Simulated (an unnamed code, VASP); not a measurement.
One calculation of KBr, two programs

File POSCAR:

```
KBr
1.0
    0.0495337175      3.3022478341      3.3022478341
    3.3022478341      0.0495337175      3.3022478341
    3.3517815516      3.3517815516      0.0000000000
K Br
1 1
Direct
    0.0000000000      0.0000000000      0.0000000000
    0.5000000000      0.5000000000      0.5000000000
```

Contents of INCAR.step1:

```
ALGO = Normal ; EDIFF = 1E-5
ENCUT = 520 ; GGA = PE
ISIF = 2 ; ISMEAR = 0
LASPH = T ; LCHARG = F
LREAL = F ; LWAVE = T
NBANDS = 15 ; NELM = 60
PREC = Accurate ; SIGMA = 0.01
```

Contents of INCAR.step2:

```
ALGO = Normal ; EDIFF = 1E-6
ENCUT = 520 ; GGA = PE
HFSCREEN = 0.2079 ; ISIF = 2
ISMEAR = 0 ; ISTART = 1
LASPH = T ; LCHARG = F
LHFCALC = T ; LREAL = F
LWAVE = F ; NBANDS = 15
NELM = 60 ; PREC = Accurate
PRECFOCK = Normal ; SIGMA = 0.01
```

The input KPOINTS:

```
k-points
0
Gamma
  4 4 4
```

Input for the unnamed code:

```yaml
crystal:
  lattice:
    - [0.0495337175, 3.3022478341, 3.3022478341]
    - [3.3022478341, 0.0495337175, 3.3022478341]
    - [3.3517815516, 3.3517815516, 0.0]
  atoms:
    - { symbol: K, position: [0.0, 0.0, 0.0] }
    - { symbol: Br, position: [0.5, 0.5, 0.5] }
kpoints:
  mp_grid: { grid: [4, 4, 4] }
  band_path:
    path:
      - [0.0, 0.0, 0.0]
      - [0.5, 0.0, 0.5]
      - [0.625, 0.25, 0.625]
      - [0.375, 0.375, 0.75]
      - [0.5, 0.5, 0.5]
      - [0.5, 0.25, 0.75]
    npoints: 1
hamiltonian:
  xc: hse06
scf:
  occupations: { method: fixed }
  n_extra_bands: 4
output:
  forces: true
  stress: true
  eigenvalues: true
```

Change from the starting cell: shear_xy strain +3.0%.

Alike in both runs: task single point; functional HSE06; k mesh 4 × 4 × 4; no spin polarisation.

|  | VASP | unnamed code |
| --- | --- | --- |
| version | VASP 6.6.1 | unnamed code |
| potentials or method | VASP PAW PBE potentials, release 64 (K_sv, Br) | plane waves, PAW |
| plane-wave cutoff (eV) | 520 | 420 |
| occupations | gaussian, width 0.01 eV | fixed |
| valence electrons in the cell | 16 | 16 |

|  | VASP | unnamed code | unnamed code less VASP |
| --- | --- | --- | --- |
| gap on the k mesh at the Fermi level (eV) | 5.56 | 5.56 | +0.003 |
| pressure (GPa) | 0.4 | 0.4 | -0.02 |
| traceless stress, the component that is largest in VASP (GPa) | -0.16 | -0.16 | -0.001 |

The unnamed code's warnings: stress exchange threshold loose, stress scf threshold loose.

Cost of the runs:

- unnamed code: 8.9 s of wall time on 4 threads of an Intel Xeon 6975P-C (Granite Rapids), started by `dft run input.yaml --threads 4 --pin off --max-ram 4608MiB --backend cpu --events-out ev --progress --plain --runs-dir out`.

Each time is that of a single run on a host shared with other jobs, which can slow it. A time includes anything else that the run computed. The unnamed code was a development build. These times show the scale of the cost.
